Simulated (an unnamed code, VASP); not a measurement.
Two plane-wave programs on BaBe4Ag

```
Ba Be Ag
1.0
     0.00000    3.63105    3.63105
     3.63105    0.00000    3.63105
     3.63105    3.63105    0.00000
Ba Be Ag
1 4 1
Direct
  0.00000 0.00000 0.00000
  0.16125 0.61292 0.61292
  0.61292 0.61292 0.61292
  0.61292 0.16125 0.61292
  0.61292 0.61292 0.16125
  0.25000 0.25000 0.25000
```

Alike in both runs: task relaxation of cell and atoms; functional PBE; k mesh 10 × 10 × 10; occupations gaussian, width 0.1 eV; no spin polarisation.

|  | VASP | unnamed code |
| --- | --- | --- |
| version | VASP 6.6.1 | unnamed code |
| potentials or method | VASP PAW PBE potentials, release 64 (Ba_sv, Be, Ag) | scalar-relativistic, plane waves, PAW |
| plane-wave cutoff (eV) | 600 | 420 |
| valence electrons in the cell | 29 | 37 |

```tsv
	VASP	unnamed code	unnamed code less VASP
gap on the k mesh at the Fermi level, each at its own relaxed structure (eV)	none	none	-
relaxed volume (Å³/atom)	16.31	16.12	-0.197
relaxed length of the cell vector where the two differ most in proportion (Å)	5.173	5.152	-0.0209
```

A gap of «none» marks a metal or a gap that the smearing closes. VASP's potentials hold 29 valence electrons a cell and the unnamed code's 37, so a difference there can come from the potentials and not from the codes.

Spin-orbit coupling is off throughout.

Run times:

|  | VASP | unnamed code |
| --- | --- | --- |
| wall time | not given | 51 s |
| run on | 1 core | 1 thread |
| processor | Intel Xeon 8259CL | Arm Neoverse V2 |
| launch command | `mpirun -np 1 vasp_std > vasp.out` | `dft run input.yaml --threads 1 --pin off --max-ram 2560MiB --backend cpu --events-out ev --progress --plain --runs-dir out` |

Each run was timed once on a host shared with other jobs, which can slow it. The unnamed code's time covers its whole relaxation, of 5 steps. The unnamed code was a development build.
